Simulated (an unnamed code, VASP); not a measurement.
**One calculation of P, two programs**

```
CELL_PARAMETERS angstrom
-4.98798 4.98798 4.98798
4.98798 -4.98798 4.98798
4.98798 4.98798 -4.98798
ATOMIC_POSITIONS crystal
P 0.23054 0.00000 0.00000
P 0.76946 0.76946 0.76946
P 0.00000 0.23054 0.00000
P 0.00000 0.00000 0.23054
P 0.00000 0.76946 0.00000
P 0.23054 0.23054 0.23054
P 0.76946 0.00000 0.00000
P 0.00000 0.00000 0.76946
```

Alike in both runs: functional PBE; k mesh 6 × 6 × 6; occupations gaussian, width 0.02 eV; no spin polarisation.

The unnamed code relaxed the structure, and its values are those at the end. VASP's run is a single point on that final structure, the one shown.

|  | VASP | unnamed code |
| --- | --- | --- |
| version | VASP 6.6.1 | unnamed code |
| potentials or method | VASP PAW PBE potentials, release 64 (P) | scalar-relativistic, plane waves, PAW |
| plane-wave cutoff (eV) | 520 | 420 |
| valence electrons in the cell | 40 | 40 |

VASP gave:

- gap on the k mesh at the Fermi level (eV): 1.01
- least direct gap on the mesh (eV): 1.01
- pressure (GPa): -0.1
- rms of the force components (eV/Å): 0.039

Q: Estimate the unnamed code's values.

A: gap on the k mesh at the Fermi level (eV): 0.98; least direct gap on the mesh (eV): 0.98; pressure (GPa): 0.0; rms of the force components (eV/Å): 0.000.

With one functional, cell and mesh, what is left measures potentials, basis and numerics. The unnamed code's warnings: xc potential rough in thin density.

Time and hardware:

- unnamed code: 145 s of wall time on 1 thread of an Intel Xeon Platinum 8375C (Ice Lake), started by `dft run input.yaml --threads 1 --pin off --max-ram 2048MiB --backend cpu --events-out ev --progress --plain --runs-dir out`.

Each time is that of a single run on a host shared with other jobs, which can slow it. The unnamed code's time covers its whole relaxation, of 11 steps. The unnamed code was a development build. These times show the scale of the cost.
